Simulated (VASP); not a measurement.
# PrYSe3 (P-6m2) in VASP: further runs, part 2 of 2

VASP 6.6.1. Earlier steps stand in the parts before.

**3. Relaxation of cell and atoms, PBE**

This run uses another cell than the first one, of 30.06 Å³/atom.

Input file INCAR:

```
SYSTEM = PrYSe3
  PREC = Accurate
  ENCUT = 500
  EDIFF = 1E-7
  ISMEAR = 0
  SIGMA = 0.15
  LREAL = .FALSE.
  LASPH = .TRUE.
  NELM = 200
  ALGO = Normal
  ISIF = 3
  LWAVE = .FALSE.
  LCHARG = .FALSE.
  GGA = PE
  IBRION = 2
  NSW = 36
  EDIFFG = -0.08
  GGA_COMPAT = .FALSE.
  NELMIN = 4
  LMAXMIX = 6
```

Input file KPOINTS:

```
regular mesh
0
G
  3 3 3
  0 0 0
```

Input file POSCAR:

```
PrYSe3
1.0
    5.7713721300      0.0000000000      0.0000000000
   -2.8856860700      4.9981548800      0.0000000000
    0.0000000000      0.0000000000      5.2106506500
Pr Y Se
1 1 3
Direct
    0.0000000000      0.0000000000      0.0000000000
    0.0000000000      0.0000000000      0.5000000000
    0.2150206000      0.7849794000      0.5000000000
    0.2150206000      0.4300412000      0.5000000000
    0.5699588000      0.7849794000      0.5000000000
```

Potentials or basis: VASP PAW PBE potentials, release 64 (Pr_3, Y_sv, Se), 4f in core.

Command:

```bash
$ cat potpaw_PBE.64/Pr_3/POTCAR potpaw_PBE.64/Y_sv/POTCAR potpaw_PBE.64/Se/POTCAR > POTCAR
$ mpirun -np 1 vasp_std > vasp.out
```

OUTCAR:

```text
SYSTEM = PrYSe3
   PREC = Accurate
   ENCUT = 500
   EDIFF = 1E-7
   ISMEAR = 0
   LREAL = .FALSE.
   LASPH = .TRUE.
   NELM = 200
   ISIF = 3
   GGA = PE
   IBRION = 2
   NSW = 36
   EDIFFG = -0.08
   NELMIN = 4

 ion  position               nearest neighbor table
   1  0.000  0.000  0.000-   2 2.61   2 2.61
   2  0.000  0.000  0.500-   5 2.15   4 2.15   3 2.15   1 2.61   1 2.61
   3  0.215  0.785  0.500-   5 2.05   4 2.05   2 2.15
   4  0.215  0.430  0.500-   5 2.05   3 2.05   2 2.15
   5  0.570  0.785  0.500-   4 2.05   3 2.05   2 2.15

  LATTYP: Found a hexagonal cell.
 ALAT       =     5.7713721300
 C/A-ratio  =     0.9028443380

  Lattice vectors:

 A1 = (   5.7713721300,   0.0000000000,   0.0000000000)
 A2 = (  -2.8856860700,   4.9981548800,   0.0000000000)
 A3 = (   0.0000000000,   0.0000000000,   5.2106506500)

Analysis of symmetry for initial positions (statically):
=====================================================================
 Subroutine PRICEL returns:
 Original cell was already a primitive cell.

 Routine SETGRP: Setting up the symmetry group for a
 hexagonal supercell.

 Subroutine GETGRP returns: Found 12 space group operations
 (whereof 12 operations were pure point group operations)
 out of a pool of 24 trial point group operations.

The static configuration has the point symmetry D_3h.

[... 147 lines left out ...]
  free energy    TOTEN  =        -7.19951080 eV

  energy without entropy =       -7.12132241  energy(sigma->0) =       -7.16041661

 E-fermi :   3.7964     XC(G=0):  -8.4711

 val. band max:        3.7681715633   @ k =   0.3333   0.0000   0.3333
 cond. band min:       3.8720793849   @ k =   0.3333   0.0000   0.0000
 fundamental gap:      0.1039078216
 Fermi energy:         3.7963585935

 k-point     1 :       0.0000    0.0000    0.0000
  band No.  band energies     occupation
      1     -37.8070      2.00000
      2     -33.6554      2.00000
      3     -19.7019      2.00000
      4     -19.1298      2.00000
      5     -19.1298      2.00000
      6     -16.9953      2.00000
[... 261 lines left out ...]
  FREE ENERGIE OF THE ION-ELECTRON SYSTEM (eV)
  ---------------------------------------------------
  free  energy   TOTEN  =       -20.4368280338 eV

  energy  without entropy=      -20.3991155470  energy(sigma->0) =      -20.41797179

[... ionic steps 4 to 7 ...]

--------------------------------------- Ionic step        8  -------------------------------------------

 number of electron      40.0000002 magnetization

------------------------ aborting loop because EDIFF is reached ----------------------------------------
[... 73 lines left out ...]
--------------------------------------- Ionic step       10  -------------------------------------------

 number of electron      40.0000005 magnetization

 Free energy of the ion-electron system (eV)
  ---------------------------------------------------
  ext. energy  EPLUGINS =         0.00000000
  ---------------------------------------------------
  free energy    TOTEN  =       -20.78531078 eV

  energy without entropy =      -20.73537253  energy(sigma->0) =      -20.76034165

 E-fermi :  -1.3781     XC(G=0):  -5.5919

 val. band max:       -1.4622009651   @ k =   0.3333   0.3333   0.0000
 cond. band min:      -1.3434370299   @ k =   0.3333   0.0000   0.0000
 fundamental gap:      0.1187639352
 Fermi energy:        -1.3781092261

 k-point     1 :       0.0000    0.0000    0.0000
  band No.  band energies     occupation
      1     -42.8142      2.00000
      2     -39.7422      2.00000
      3     -23.9204      2.00000
      4     -22.9115      2.00000
      5     -22.9115      2.00000
      6     -21.5974      2.00000
[... 183 lines left out ...]
  FREE ENERGIE OF THE ION-ELECTRON SYSTEM (eV)
  ---------------------------------------------------
  free  energy   TOTEN  =       -20.7853107778 eV

  energy  without entropy=      -20.7353725320  energy(sigma->0) =      -20.76034165

 reached required accuracy - stopping structural energy minimisation
```

OSZICAR:

```text
N       E                     dE             d eps       ncg     rms          rms(c)
DAV:   1     0.322821754827E+03    0.32282E+03   -0.18748E+04   288   0.146E+03
DAV:   2     0.168275055940E+02   -0.30599E+03   -0.30217E+03   344   0.334E+02
DAV:   3    -0.895343322774E+01   -0.25781E+02   -0.25474E+02   480   0.794E+01
[... 167 lines left out ...]
DAV:   6    -0.207853028570E+02   -0.66656E-04   -0.20508E-04   448   0.538E-02    0.132E-02
DAV:   7    -0.207853100595E+02   -0.72024E-05   -0.33869E-05   576   0.185E-02    0.947E-03
DAV:   8    -0.207853100003E+02    0.59125E-07   -0.17464E-06   376   0.608E-03    0.489E-03
DAV:   9    -0.207853107530E+02   -0.75271E-06   -0.19733E-06   496   0.483E-03    0.155E-03
DAV:  10    -0.207853107778E+02   -0.24730E-07   -0.13734E-07   240   0.197E-03
  10 F= -.20785311E+02 E0= -.20760342E+02  d E =-.703214E-02
```

CONTCAR:

```text
PrYSe3
   1.00000000000000
     7.9507982380998889   -0.0000000021904036    0.0000000000000000
    -3.9753991278350256    6.8855932572063496   -0.0000000000000000
     0.0000000000000000   -0.0000000000000000    5.8219096495923717
  Pr              Y               Se
     1     1     3
Direct
     0.0000000000000000    0.0000000000000000    0.0000000000000000
     0.0000000000000000    0.0000000000000000    0.5000000000000000
     0.1877709049224027    0.8122290950840833    0.5000000000000000
     0.1877709049262804    0.3755418098421900    0.5000000000000000
     0.6244581901513240    0.8122290950737195    0.5000000000000000

  0.00000000E+00  0.00000000E+00  0.00000000E+00
  0.00000000E+00  0.00000000E+00  0.00000000E+00
  0.00000000E+00  0.00000000E+00  0.00000000E+00
  0.00000000E+00  0.00000000E+00  0.00000000E+00
  0.00000000E+00  0.00000000E+00  0.00000000E+00
```

It took 5.1 min on 1 thread of AMD EPYC 7R13 (Zen 3), shared host; peak memory 0.25 GiB.

Results:

```
Free energy                           : -20.7853 eV
Relaxed volume                        : 63.75 Å³/atom
Relaxed cell                          : a = 7.951 Å, b = 7.951 Å, c = 5.822 Å, α = 90.00°, β = 90.00°, γ = 120.00°
Space group after relaxing (to 0.1 Å) : P-6m2 (No. 187)
Energy gained by relaxing             : 2717.2 meV/atom
Ionic steps                           : 10
Pressure after relaxing               : 0.0 GPa
Largest force after relaxing          : 0.058 eV/Å
Band gap on the k mesh                : zero (bands 20 and 21 overlap by 0.28 eV)
```

Forces in eV/Å, atoms in the order of the input:
```
Pr   0.000  0.000  0.000
Y    0.000  0.000  0.000
Se  -0.051  0.029  0.000
Se   0.000 -0.058  0.000
Se   0.051  0.029  0.000
```

The path:
```
step  energy change (eV)  largest force (eV/Å)  pressure (GPa)  volume (Å³)
   1              0.0000                6.8979           46.55       150.31
   2            -12.4408                2.0210           -2.29       415.05
   3            -13.2373                0.7406            2.97       268.56
   4            -13.4920                0.6098           -0.39       322.95
   5            -13.5250                0.2947            0.21       308.77
   6            -13.5245                0.2040            0.40       304.94
   7            -13.5767                0.0524            0.36       311.07
   8            -13.5788                0.1284            0.36       312.76
   9            -13.5852                0.1106           -0.08       320.49
  10            -13.5858                0.0585            0.02       318.73
```

Final structure:
```yaml
crystal:
  lattice:
    - [7.95080, 0.00000, 0.00000]
    - [-3.97540, 6.88559, 0.00000]
    - [0.00000, 0.00000, 5.82191]
  atoms:
    - { symbol: Pr, position: [0.00000, 0.00000, 0.00000] }
    - { symbol: Y, position: [0.00000, 0.00000, 0.50000] }
    - { symbol: Se, position: [0.18777, 0.81223, 0.50000] }
    - { symbol: Se, position: [0.18777, 0.37554, 0.50000] }
    - { symbol: Se, position: [0.62446, 0.81223, 0.50000] }
```

Caveat: the k points lie up to 0.36 Å⁻¹ apart in the final cell; the volume moved by over 15 % at a fixed basis, so the end points are rough; spin-orbit coupling is left out, which moves the levels of the heavy elements; this functional lacks dispersion, which binds layers or chains, so the pressure and a relaxed spacing across them are unreliable; the 4f electrons are frozen in the core, so they carry no moment and show no levels; the run has no spin polarisation; the relaxation stopped at a loose force limit of 0.08 eV/Å, so its end isn't a converged minimum.

The gap in the log of VASP goes by the Fermi energy; the results here count the filled bands.